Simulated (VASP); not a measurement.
Input of a VASP 6.6.1 run:

File INCAR:

```
SYSTEM = Mn
PREC = Accurate
ENCUT = 520
EDIFF = 1E-6
ISMEAR = 0
SIGMA = 0.1
LREAL = .FALSE.
LASPH = .TRUE.
NELM = 100
ALGO = Normal
ISIF = 2
LWAVE = .FALSE.
LCHARG = .FALSE.
GGA = PS
NBANDS = 20
```

The input KPOINTS:

```
regular mesh
0
G
  18 18 10
  0 0 0
```

POSCAR

```
Mn
1.0
    2.4514317931      0.0000000000      0.0000000000
   -1.2257158966      2.1230022084      0.0000000000
    0.0000000000      0.0000000000      3.9655032292
Mn
2
Direct
    0.3333333333      0.6666666667      0.2500000000
    0.6666666667      0.3333333333      0.7500000000
```

Potentials or basis: VASP PAW PBE potentials, release 64 (Mn_pv).

Command:

```bash
$ cat potpaw_PBE.64/Mn_pv/POTCAR > POTCAR
$ mpirun -np 1 vasp_std > vasp.out
```

**Question.** What does it give for the pressure?

**Answer.** 0.0 GPa.

**Question.** Predict the band gap on the k mesh.

**Answer.** Zero (band 13 reaches 11.98 eV, above the bottom of band 14 at 9.69 eV).

Stress tensor (GPa, compression positive):
```
 0.03  0.00  0.00
 0.00  0.03  0.00
 0.00  0.00 -0.17
```

Caveat: the PAW data sets were made with another functional, which shifts forces and pressure a little; the run has no spin polarisation. Spin polarisation is off, so any magnetic state and its effect on volume and gap are missing.

The PBEsol single point behind this (2 atoms in its input) needed 33 s of wall time on one MPI rank of AMD EPYC 9R45 (Zen 5). The host was shared with other jobs, which can slow a run.
